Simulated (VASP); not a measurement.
MoS2, 3 atoms in the cell. The cell holds a slab with vacuum, 3 atoms: a = 3.117 Å, b = 3.117 Å, c = 27.532 Å, α = 90.00°, β = 90.00°, γ = 120.00°. 

| Quantity | Value |
| --- | --- |
| Program | VASP 6.6.1 |
| Task | single point |
| Functional | PBEsol |
| Dispersion | D3(BJ) |
| Potentials or basis | VASP PAW PBE potentials, release 64 (S, Mo_sv) |
| Cutoff | 400 eV |
| k mesh | 18 × 18 × 1 |
| Occupations | gaussian, width 0.04 eV |
| Spin | no spin polarisation |
| Dipole correction | yes |
| Further INCAR settings | ALGO = Normal; EDIFF = 1e-06; NBANDS = 20; NELMDL = -8 |

Potentials or basis: VASP PAW PBE potentials, release 64 (S, Mo_sv).

Run with:

```console
$ cat potpaw_PBE.64/S/POTCAR potpaw_PBE.64/Mo_sv/POTCAR > POTCAR
$ mpirun -np 1 vasp_std > vasp.out
```

Hardware: 1 thread of Intel(R) Xeon(R) Processor (Emerald Rapids), on a shared host.

How long does it take, and how much memory?

It took 2.4 min on 1 thread of Intel(R) Xeon(R) Processor (Emerald Rapids), on a shared host, peak memory 0.32 GiB. Counts: scf iterations 27, k points 37.
